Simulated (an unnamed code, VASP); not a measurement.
**CaF2 in VASP and in the unnamed code**

```
Ca F
1.0
     3.74957    0.00000    0.00000
     0.00000    3.74957    0.00000
     0.00000    0.00000    3.02289
Ca F
1 2
Direct
  0.00000 0.00000 0.50000
  0.50000 0.00000 0.00000
  0.00000 0.50000 0.00000
```

Alike in both runs: functional r2SCAN; k mesh 8 × 8 × 8; no spin polarisation.

|  | VASP | unnamed code |
| --- | --- | --- |
| version | VASP 6.6.1 | unnamed code |
| potentials or method | VASP PAW PBE potentials, release 64 (Ca_sv, F) | unnamed-code PAW |
| plane-wave cutoff (eV) | 660 | 500 |
| occupations | gaussian, width 0.01 eV | fixed |
| valence electrons in the cell | 24 | 24 |
| task | single point | band structure |

The unnamed code gave:

* gap on the k mesh at the Fermi level (eV): 5.81
* least direct gap on the mesh (eV): 6.40
* pressure (GPa): -3.3
* traceless stress, the component that is largest in VASP (GPa): -0.27

Task: Estimate VASP's values.

Result: gap on the k mesh at the Fermi level (eV): 5.81; least direct gap on the mesh (eV): 6.40; pressure (GPa): -3.1; traceless stress, the component that is largest in VASP (GPa): -0.12.

VASP's potentials were made for PBE, not for r2SCAN.

Cost of the runs:

|  | VASP | unnamed code |
| --- | --- | --- |
| wall time | not given | 3.2 s |
| run on | 1 core | 2 threads |
| processor | Intel Xeon 8259CL | AMD EPYC 7R13 (Zen 3) |
| launch command | `mpirun -np 1 vasp_std > vasp.out` | `dft run input.yaml --threads 2 --pin off --max-ram 29491MiB --backend cpu --events-out ev --progress --plain --runs-dir out` |

Each time is that of a single run on a host shared with other jobs, which can slow it. A time includes anything else that the run computed. The unnamed code was a development build. These times show the scale of the cost.
